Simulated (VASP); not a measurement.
# MoSe2 (P6_3/mmc) in VASP: notebook

Runs on MoSe2. Level: LDA. Tasks: single point.

Everything below comes from runs of VASP 6.6.1. Logs are shortened: lines on timing, memory, paths and dates and some standing lists are left out, and cuts for length are marked.

## Step 1: The cell of the first run

It takes space group P6_3/mmc (No. 194, hexagonal). The conventional cell has a = 3.216 Å, b = 3.216 Å, c = 12.796 Å, α = 90.00°, β = 90.00°, γ = 120.00°. Mo (site symmetry -6m2) has 6 Se at 2.50 Å and 6 Mo at 3.22 Å within 3.3 Å. Se (site symmetry 3m) has 3 Mo at 2.50 Å and 7 Se at 3.22 to 3.34 Å within 3.4 Å.

## Step 2: Single point, LDA (in-plane strain -0.01, then relaxed in part)

INCAR reads:

```
SYSTEM = MoSe2
PREC = Accurate ; ENCUT = 500
EDIFF = 1E-6 ; ISMEAR = 0
SIGMA = 0.01 ; LREAL = .False.
LASPH = .True. ; NELM = 120
ALGO = Normal ; ISIF = 2
LWAVE = .False. ; LCHARG = .False.
NBANDS = 35 ; GGA_COMPAT = .False.
```

KPOINTS reads:

```
Automatic mesh
0
Gamma
  6 6 2
  0 0 0
```

POSCAR reads:

```
MoSe2
1.0
    3.2159586998      0.0000000000      0.0000000000
   -1.6079793499      2.7851019316      0.0000000000
    0.0000000000      0.0000000000     12.7960052850
Mo Se
2 4
Direct
    0.3333333333      0.6666666667      0.2500000000
    0.6666666667      0.3333333333      0.7500000000
    0.3333333333      0.6666666667      0.6195339565
    0.6666666667      0.3333333333      0.1195339565
    0.3333333333      0.6666666667      0.8804660435
    0.6666666667      0.3333333333      0.3804660435
```

Potentials or basis: VASP PAW LDA potentials, release 64 (Mo_sv, Se).

Launch:

```console
$ cat potpaw_LDA.64/Mo_sv/POTCAR potpaw_LDA.64/Se/POTCAR > POTCAR
$ mpirun -np 1 vasp_std > vasp.out
```

OUTCAR:

```text
SYSTEM = MoSe2
   PREC = Accurate
   ENCUT = 500
   EDIFF = 1E-6
   ISMEAR = 0
   LREAL = .False.
   LASPH = .True.
   NELM = 120
   ISIF = 2

 ion  position               nearest neighbor table
   1  0.333  0.667  0.250-   4 2.50   6 2.50   4 2.50   6 2.50   4 2.50   6 2.50
   2  0.667  0.333  0.750-   3 2.50   5 2.50   3 2.50   5 2.50   3 2.50   5 2.50
   3  0.333  0.667  0.620-   2 2.50   2 2.50   2 2.50
   4  0.667  0.333  0.120-   1 2.50   1 2.50   1 2.50
   5  0.333  0.667  0.880-   2 2.50   2 2.50   2 2.50
   6  0.667  0.333  0.380-   1 2.50   1 2.50   1 2.50

  LATTYP: Found a hexagonal cell.
 ALAT       =     3.2159586998
 C/A-ratio  =     3.9789084623

  Lattice vectors:

 A1 = (   3.2159586998,   0.0000000000,   0.0000000000)
 A2 = (  -1.6079793499,   2.7851019316,   0.0000000000)
 A3 = (   0.0000000000,   0.0000000000,  12.7960052850)

Analysis of symmetry for initial positions (statically):
=====================================================================
 Subroutine PRICEL returns:
 Original cell was already a primitive cell.

 Routine SETGRP: Setting up the symmetry group for a
 hexagonal supercell.

 Subroutine GETGRP returns: Found 24 space group operations
 (whereof 12 operations were pure point group operations)
 out of a pool of 24 trial point group operations.

The static configuration has the point symmetry D_3d.
 The point group associated with its full space group is D_6h.

Analysis of symmetry for dynamics (positions and initial velocities):
=====================================================================
 Subroutine PRICEL returns:
 Original cell was already a primitive cell.

 Routine SETGRP: Setting up the symmetry group for a
 hexagonal supercell.

 Subroutine GETGRP returns: Found 24 space group operations
 (whereof 12 operations were pure point group operations)
 out of a pool of 24 trial point group operations.

The dynamic configuration has the point symmetry D_3d.
 The point group associated with its full space group is D_6h.

 Subroutine INISYM returns: Found 24 space group operations
 (whereof 12 operations are pure point group operations),
 and found     1 'primitive' translations

----------------------------------------------------------------------------------------

                                     Primitive cell

  volume of cell :     114.6109

  direct lattice vectors                    reciprocal lattice vectors
     3.215958700  0.000000000  0.000000000     0.310949267  0.179526643  0.000000000
    -1.607979350  2.785101932  0.000000000     0.000000000  0.359053286  0.000000000
     0.000000000  0.000000000 12.796005285     0.000000000  0.000000000  0.078149389

  length of vectors
     3.215958700  3.215958700 12.796005285     0.359053286  0.359053286  0.078149389

  position of ions in fractional coordinates (direct lattice)
     0.333333333  0.666666667  0.250000000
     0.666666667  0.333333333  0.750000000
     0.333333333  0.666666667  0.619533956
     0.666666667  0.333333333  0.119533956
     0.333333333  0.666666667  0.880466044
     0.666666667  0.333333333  0.380466044

  ion indices of the primitive-cell ions
   primitive index   ion index
                 1           1
                 2           2
                 3           3
                 4           4
                 5           5
                 6           6

----------------------------------------------------------------------------------------

 KPOINTS: Automatic mesh

Automatic generation of k-mesh.
 Grid dimensions read from file:
 generate k-points for:    6    6    2

 Generating k-lattice:

  Cartesian coordinates                     Fractional coordinates (reciprocal lattice)
     0.051824878  0.029921107  0.000000000     0.166666667  0.000000000  0.000000000
     0.000000000  0.059842214  0.000000000     0.000000000  0.166666667  0.000000000
     0.000000000  0.000000000  0.039074695     0.000000000  0.000000000  0.500000000

  Length of vectors
     0.059842214  0.059842214  0.039074695

  Shift w.r.t. Gamma in fractional coordinates (k-lattice)
     0.000000000  0.000000000  0.000000000

 Subroutine IBZKPT returns following result:
 ===========================================

 Found     14 irreducible k-points:

 Following reciprocal coordinates:
            Coordinates               Weight
  0.000000  0.000000  0.000000      1.000000
  0.166667 -0.000000  0.000000      6.000000
  0.333333 -0.000000  0.000000      6.000000
  0.500000 -0.000000  0.000000      3.000000
  0.166667  0.166667  0.000000      6.000000
  0.333333  0.166667  0.000000     12.000000
  0.333333  0.333333  0.000000      2.000000
  0.000000  0.000000  0.500000      1.000000
  0.166667 -0.000000  0.500000      6.000000
  0.333333 -0.000000  0.500000      6.000000
  0.500000 -0.000000  0.500000      3.000000
  0.166667  0.166667  0.500000      6.000000
  0.333333  0.166667  0.500000     12.000000
  0.333333  0.333333  0.500000      2.000000
[... 34 lines left out ...]
   EFERMI_NEDOS =   21; number of points for ismear=-14 and -15
   IALGO  =     38    algorithm
   IMIX   =      4    mixing-type and parameters
     AMIX     =   0.40;   BMIX     =  1.00
     AMIX_MAG =   1.60;   BMIX_MAG =  1.00
  volume/ion in A,a.u.               =      19.10       128.91
  Fermi-wavevector in a.u.,A,eV,Ry     =   1.257961  2.377202 21.530767  1.582467
  Thomas-Fermi vector in A             =   2.391594
   LORBIT       =      0    0 simple, 1 ext, 2 COOP (PROOUT), +10 PAW based schemes
   GGA     = CA    functional components
   LHFCALC =     F    Hartree Fock is set to
   AEXX    =    0.0000 exact exchange contribution
   IVDW    =     0    specifies the selected vdW correction
   LEPSILON=     F    determine dielectric tensor
   LRPA    =     F    only Hartree local field effects (RPA)
 non-spin polarized calculation
 Gauss-broadening in eV      SIGMA  =   0.01
  energy-cutoff  :      500.00
  volume of cell :      114.61
 maximum number of plane-waves:      2936
 NGX is ok and might be reduce to    24

 number of electron      51.9999989 magnetization

 Free energy of the ion-electron system (eV)
  ---------------------------------------------------
  ext. energy  EPLUGINS =         0.00000000
  ---------------------------------------------------
  free energy    TOTEN  =       -45.24732832 eV

  energy without entropy =      -45.24732832  energy(sigma->0) =      -45.24732832

 E-fermi :   7.2345     XC(G=0): -11.2239

 val. band max:        7.0183616432   @ k =   0.0000   0.0000   0.0000
 cond. band min:       7.8093681526   @ k =   0.1667   0.1667   0.0000
 fundamental gap:      0.7910065094
 Fermi energy:         7.2344593628

 k-point     1 :       0.0000    0.0000    0.0000
  band No.  band energies     occupation
      1     -53.6929      2.00000
      2     -53.6929      2.00000
      3     -28.1129      2.00000
      4     -28.1129      2.00000
      5     -27.8286      2.00000
      6     -27.8286      2.00000
[... 27 lines left out ...]
     34      10.1600      0.00000
     35      12.6926      0.00000

 k-point     2 :       0.1667   -0.0000    0.0000
  band No.  band energies     occupation
      1     -53.6843      2.00000
      2     -53.6843      2.00000
      3     -28.0942      2.00000
      4     -28.0942      2.00000
      5     -27.9164      2.00000
      6     -27.9164      2.00000
[... 27 lines left out ...]
     34      10.4049      0.00000
     35      14.0991      0.00000

 k-point     3 :       0.3333   -0.0000    0.0000
  band No.  band energies     occupation
      1     -53.6671      2.00000
      2     -53.6671      2.00000
      3     -28.0884      2.00000
      4     -28.0884      2.00000
      5     -28.0566      2.00000
      6     -28.0566      2.00000
[... 27 lines left out ...]
     34      11.0524      0.00000
     35      13.3704      0.00000
[... 343 lines left out ...]
 k-point    13 :       0.3333    0.1667    0.5000
  band No.  band energies     occupation
      1     -53.6585      2.00000
      2     -53.6585      2.00000
      3     -28.1296      2.00000
      4     -28.1296      2.00000
      5     -28.0378      2.00000
      6     -28.0378      2.00000
[... 27 lines left out ...]
     34      10.9499      0.00000
     35      13.3985      0.00000

 k-point    14 :       0.3333    0.3333    0.5000
  band No.  band energies     occupation
      1     -53.6542      2.00000
      2     -53.6542      2.00000
      3     -28.0878      2.00000
      4     -28.0878      2.00000
      5     -28.0478      2.00000
      6     -28.0478      2.00000
[... 27 lines left out ...]
     34      11.2521      0.00000
     35      13.5286      0.00000

------------------------ aborting loop because EDIFF is reached ----------------------------------------

  FORCE on cell =-STRESS in cart. coord.  units (eV):
  Direction    XX          YY          ZZ          XY          YZ          ZX
  --------------------------------------------------------------------------------------
  -------------------------------------------------------------------------------------
  Total        2.1233438      2.1233438      0.5132589      0.0000000     -0.0000000     -0.0000000
  in kB       29.6828039     29.6828039      7.1749870      0.0000000     -0.0000000     -0.0000000
  external PRESSURE =      22.1801983 kB  Pullay stress =       0.0000000 kB

 VOLUME and BASIS-vectors are now :
 -----------------------------------------------------------------------------
  energy-cutoff  :      500.00
  volume of cell :      114.61
      direct lattice vectors                 reciprocal lattice vectors
     3.215958700  0.000000000  0.000000000     0.310949267  0.179526643  0.000000000
    -1.607979350  2.785101932  0.000000000     0.000000000  0.359053286  0.000000000
     0.000000000  0.000000000 12.796005285     0.000000000  0.000000000  0.078149389

 POSITION                                       TOTAL-FORCE (eV/Angst)
 -----------------------------------------------------------------------------------
     -0.00000      1.85673      3.19900        -0.000000     -0.000000      0.000000
      1.60798      0.92837      9.59700         0.000000     -0.000000      0.000000
     -0.00000      1.85673      7.92756        -0.000000      0.000000     -0.078377
      1.60798      0.92837      1.52956         0.000000      0.000000     -0.078377
     -0.00000      1.85673     11.26645        -0.000000      0.000000      0.078377
      1.60798      0.92837      4.86845         0.000000      0.000000      0.078377
 -----------------------------------------------------------------------------------
    total drift:                               -0.000000      0.000000     -0.000000

  FREE ENERGIE OF THE ION-ELECTRON SYSTEM (eV)
  ---------------------------------------------------
  free  energy   TOTEN  =       -45.2473283157 eV

  energy  without entropy=      -45.2473283157  energy(sigma->0) =      -45.24732832
```

It took 69 s on 1 thread of Intel Xeon 8259CL, shared host; peak memory 0.2 GiB.

Results:

```
Free energy            : -45.2473 eV
Pressure               : 2.2 GPa
Largest force          : 0.078 eV/Å
Band gap on the k mesh : 0.79 eV (least direct gap 1.62 eV)
```

Forces in eV/Å, atoms in the order of the input:
```
Mo   0.000  0.000  0.000
Mo   0.000  0.000  0.000
Se   0.000  0.000 -0.078
Se   0.000  0.000 -0.078
Se   0.000  0.000  0.078
Se   0.000  0.000  0.078
```

Caveat: the cell differs from its parent crystal (in-plane strain -0.01, then relaxed in part).

## Step 3: Single point, LDA (in-plane strain -0.01)

INCAR is that of step 2.

KPOINTS reads:

```
regular mesh
0
Gamma
  6 6 2
  0 0 0
```

POSCAR reads:

```
MoSe2
1.0
    3.2159586998      0.0000000000      0.0000000000
   -1.6079793499      2.7851019316      0.0000000000
    0.0000000000      0.0000000000     12.8168829524
Mo Se
2 4
Direct
    0.3333333333      0.6666666667      0.2500000000
    0.6666666667      0.3333333333      0.7500000000
    0.3333333333      0.6666666667      0.6199098052
    0.6666666667      0.3333333333      0.1199098052
    0.3333333333      0.6666666667      0.8800901948
    0.6666666667      0.3333333333      0.3800901948
```

Potentials or basis: VASP PAW LDA potentials, release 64 (Mo_sv, Se).

Launch:

```console
$ cat potpaw_LDA.64/Mo_sv/POTCAR potpaw_LDA.64/Se/POTCAR > POTCAR
$ mpirun -np 1 vasp_std > vasp.out
```

Wall time 67 s (1 thread of Intel Xeon 8259CL, shared host); peak memory 0.2 GiB.

It converged, with:

```
Free energy            : -45.2465 eV
Pressure               : 2.4 GPa
Largest force          : 0.119 eV/Å
Band gap on the k mesh : 0.80 eV (least direct gap 1.62 eV)
```

Forces in eV/Å, atoms in the order of the input:
```
Mo   0.000  0.000  0.000
Mo   0.000  0.000  0.000
Se   0.000  0.000 -0.119
Se   0.000  0.000 -0.119
Se   0.000  0.000  0.119
Se   0.000  0.000  0.119
```

Stress tensor (GPa, compression positive):
```
3.07 0.00 0.00
0.00 3.07 0.00
0.00 0.00 0.99
```

Levels at points of the mesh, in eV from the valence-band top:
| k point | band 22 | band 23 | band 24 | band 25 | band 26 | band 27 | band 28 | band 29 | band 30 | band 31 |
| --- | --- | --- | --- | --- | --- | --- | --- | --- | --- | --- |
| (0.00, 0.00, 0.00) | -1.37 | -1.37 | -1.32 | -0.79 | 0.00 | 2.74 | 2.74 | 2.82 | 2.82 | 2.92 |
| (0.50, 0.00, 0.00) | -2.29 | -1.18 | -1.12 | -0.98 | -0.69 | 1.81 | 1.86 | 1.97 | 2.42 | 2.80 |
| (0.00, 0.00, 0.50) | -1.39 | -1.39 | -1.39 | -0.20 | -0.20 | 2.76 | 2.76 | 2.76 | 2.76 | 3.05 |
| (0.50, 0.00, 0.50) | -2.46 | -1.14 | -1.14 | -0.84 | -0.84 | 1.83 | 1.83 | 2.21 | 2.21 | 3.31 |

Caveat: the cell differs from its parent crystal (in-plane strain -0.01).

## Step 4: Single point, LDA (film at in-plane strain -0.01)

INCAR reads:

```
SYSTEM = MoSe2
PREC = Accurate
ENCUT = 500
EDIFF = 1E-6
ISMEAR = 0
SIGMA = 0.01
LREAL = .FALSE.
LASPH = .TRUE.
NELM = 120
ALGO = Normal
ISIF = 2
LWAVE = .FALSE.
LCHARG = .FALSE.
GGA = CA
NBANDS = 35
GGA_COMPAT = .FALSE.
```

KPOINTS reads:

```
Automatic mesh
0
G
  6 6 2
  0 0 0
```

POSCAR reads:

```
MoSe2
1.0
    3.2159586998      0.0000000000      0.0000000000
   -1.6079793499      2.7851019316      0.0000000000
    0.0000000000      0.0000000000     12.7960052850
Mo Se
2 4
Direct
    0.3333333333      0.6666666667      0.2500000000
    0.6666666667      0.3333333333      0.7500000000
    0.3333333333      0.6666666667      0.6195339565
    0.6666666667      0.3333333333      0.1195339565
    0.3333333333      0.6666666667      0.8804660435
    0.6666666667      0.3333333333      0.3804660435
```

Launch:

```console
$ cat potpaw_LDA.64/Mo_sv/POTCAR potpaw_LDA.64/Se/POTCAR > POTCAR
$ mpirun -np 1 vasp_std > vasp.out
```

Run time: 56 s. Hardware: 1 thread of Intel Xeon 8259CL, shared host; peak memory 0.2 GiB.

It converged, with:

| Property | Result |
| --- | --- |
| Free energy | -45.2473 eV |
| Pressure | 2.2 GPa |
| Largest force | 0.078 eV/Å |
| Band gap on the k mesh | 0.79 eV (least direct gap 1.62 eV) |

Forces on the atoms (eV/Å):
```
Mo   0.000  0.000  0.000
Mo   0.000  0.000  0.000
Se   0.000  0.000 -0.078
Se   0.000  0.000 -0.078
Se   0.000  0.000  0.078
Se   0.000  0.000  0.078
```

Stress tensor (GPa, compression positive):
```
2.97 0.00 0.00
0.00 2.97 0.00
0.00 0.00 0.72
```

Levels at points of the mesh, in eV from the valence-band top:
```tsv
k point	band 22	band 23	band 24	band 25	band 26	band 27	band 28	band 29	band 30	band 31
(0.00, 0.00, 0.00)	-1.36	-1.36	-1.33	-0.78	0.00	2.74	2.74	2.82	2.82	2.91
(0.50, 0.00, 0.00)	-2.29	-1.18	-1.12	-0.98	-0.69	1.81	1.86	1.96	2.42	2.79
(0.00, 0.00, 0.50)	-1.39	-1.39	-1.39	-0.20	-0.20	2.76	2.76	2.76	2.76	3.05
(0.50, 0.00, 0.50)	-2.47	-1.14	-1.14	-0.84	-0.84	1.83	1.83	2.20	2.20	3.30
```

Caveat: the cell differs from its parent crystal (film at in-plane strain -0.01). A k mesh can miss the band edges.

## Step 5: Single point, LDA (in-plane strain -0.005, then relaxed in part)

INCAR reads:

```
PREC     = Accurate       # precision mode
ENCUT    = 500            # plane-wave cutoff, eV
EDIFF    = 1E-6           # SCF threshold, eV
ISMEAR   = 0              # smearing method
SIGMA    = 0.01           # smearing width, eV
LREAL    = False          # projectors in reciprocal space
LASPH    = True           # aspherical terms in the spheres
NELM     = 120            # most SCF steps
ALGO     = Normal         # electronic algorithm
ISIF     = 2              # what is computed and relaxed
LWAVE    = False          # write WAVECAR
LCHARG   = False          # write CHGCAR
GGA      = CA             # functional
NBANDS   = 35             # bands
GGA_COMPAT= False
```

KPOINTS reads:

```
Automatic mesh
0
Gamma
  6 6 2
```

POSCAR reads:

```
MoSe2
1.0
    3.2322009155      0.0000000000      0.0000000000
   -1.6161004577      2.7991681029      0.0000000000
    0.0000000000      0.0000000000     12.7637936424
Mo Se
2 4
Direct
    0.3333333333      0.6666666667      0.2500000000
    0.6666666667      0.3333333333      0.7500000000
    0.3333333333      0.6666666667      0.6196797782
    0.6666666667      0.3333333333      0.1196797782
    0.3333333333      0.6666666667      0.8803202218
    0.6666666667      0.3333333333      0.3803202218
```

Launch:

```console
$ cat potpaw_LDA.64/Mo_sv/POTCAR potpaw_LDA.64/Se/POTCAR > POTCAR
$ mpirun -np 1 vasp_std > vasp.out
```

It took 59 s on 1 thread of Intel Xeon 8259CL, shared host; peak memory 0.2 GiB.

The run converged. Its results:

| Property | Result |
| --- | --- |
| Free energy | -45.2626 eV |
| Pressure | 1.4 GPa |
| Largest force | 0.078 eV/Å |
| Band gap on the k mesh | 0.77 eV (least direct gap 1.57 eV) |

Forces on the atoms (eV/Å):
```
Mo   0.000  0.000  0.000
Mo   0.000  0.000  0.000
Se   0.000  0.000 -0.078
Se   0.000  0.000 -0.078
Se   0.000  0.000  0.078
Se   0.000  0.000  0.078
```

Stress tensor (GPa, compression positive):
```
1.71 0.00 0.00
0.00 1.71 0.00
0.00 0.00 0.70
```

Levels at points of the mesh, in eV from the valence-band top:
```tsv
k point	band 23	band 24	band 25	band 26	band 27	band 28	band 29	band 30
(0.00, 0.00, 0.00)	-1.45	-1.30	-0.76	0.00	2.64	2.64	2.72	2.72
(0.50, 0.00, 0.00)	-1.23	-1.15	-1.08	-0.78	1.70	1.76	1.89	2.32
(0.00, 0.00, 0.50)	-1.48	-1.48	-0.19	-0.19	2.66	2.66	2.66	2.66
(0.50, 0.00, 0.50)	-1.17	-1.17	-0.93	-0.93	1.73	1.73	2.12	2.12
```

Caveat: the cell differs from its parent crystal (in-plane strain -0.005, then relaxed in part). A k mesh can miss the band edges.

## Step 6: The runs side by side

```tsv
cell	gap on the mesh (eV)	pressure (GPa)	largest force (eV/Å)
a = 3.216, b = 3.216, c = 12.796 Å, angles 90.0, 90.0, 120.0°, 6 atoms, film at in-plane strain -0.01	0.79	2.2	0.08
a = 3.216, b = 3.216, c = 12.817 Å, angles 90.0, 90.0, 120.0°, 6 atoms, in-plane strain -0.01	0.80	2.4	0.12
a = 3.232, b = 3.232, c = 12.764 Å, angles 90.0, 90.0, 120.0°, 6 atoms, in-plane strain -0.005, then relaxed in part	0.77	1.4	0.08
```

Alike in all rows: task single point; level LDA; potentials or basis VASP PAW LDA potentials, release 64 (Mo_sv, Se); no spin polarisation; k mesh 6 × 6 × 2; cutoff (eV) 500; smearing gaussian 0.01 eV.

Absolute energies hang on the potentials; compare differences alone.
